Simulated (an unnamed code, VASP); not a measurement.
## YN: VASP beside the unnamed code

The input INCAR:

```
SYSTEM = YN
PREC = Accurate
ENCUT = 600
EDIFF = 1E-6
ISMEAR = -1
SIGMA = 0.04
LREAL = .FALSE.
LASPH = .TRUE.
NELM = 120
ALGO = Normal
ISIF = 2
LWAVE = .FALSE.
LCHARG = .FALSE.
GGA = PE
NBANDS = 15
GGA_COMPAT = .FALSE.
```

Contents of KPOINTS:

```
Automatic mesh
0
G
  6 6 6
  0 0 0
```

The input POSCAR:

```
YN
1.0
    0.0000000000      2.4385000000      2.4385000000
    2.4385000000      0.0000000000      2.4385000000
    2.4385000000      2.4385000000      0.0000000000
Y N
1 1
Direct
    0.0000000000      0.0000000000      0.0000000000
    0.5000000000      0.5000000000      0.5000000000
```

File input.yaml:

```yaml
crystal:
  lattice:
    - [0.0, 2.4385, 2.4385]
    - [2.4385, 0.0, 2.4385]
    - [2.4385, 2.4385, 0.0]
  atoms:
    - { symbol: "Y", position: [0.0, 0.0, 0.0] }
    - { symbol: "N", position: [0.5, 0.5, 0.5] }
kpoints:
  mp_grid: { grid: [6, 6, 6] }
scf:
  occupations: { method: fermi_dirac, width: 0.04 }
hamiltonian:
  xc: pbe
  pseudopotentials: { kind: all_electron, lapw: { basis_error: 0.002 } }
output:
  forces: true
  stress: true
  eigenvalues: true
```

Alike in both runs: task single point; functional PBE; k mesh 6 × 6 × 6; occupations fermi-dirac, width 0.04 eV; no spin polarisation.

|  | VASP | unnamed code |
| --- | --- | --- |
| version | VASP 6.6.1 | unnamed code |
| potentials or method | VASP PAW PBE potentials, release 64 (Y_sv, N), cutoff 600 eV | all-electron LAPW, scalar-relativistic |

|  | VASP | unnamed code | unnamed code less VASP |
| --- | --- | --- | --- |
| gap on the k mesh at the Fermi level (eV) | 0.16 | 0.17 | +0.001 |
| least direct gap on the mesh (eV) | 0.55 | 0.55 | +0.001 |
| pressure (GPa) | 2.8 | 3.1 | +0.30 |

The unnamed code ran all-electron here, and VASP with PAW potentials.

Cost of the runs:

- unnamed code: 3.8 s of wall time on 1 thread of an Intel Xeon Platinum 8259CL (Skylake/Cascade Lake), started by `dft run input.yaml --threads 1 --pin off --max-ram 2560MiB --backend cpu --events-out ev --progress --plain --runs-dir out`.

Each run was timed once on a shared host, so it is rough. A run may also have computed things that aren't shown. The unnamed code was a development build. These times show the scale of the cost.
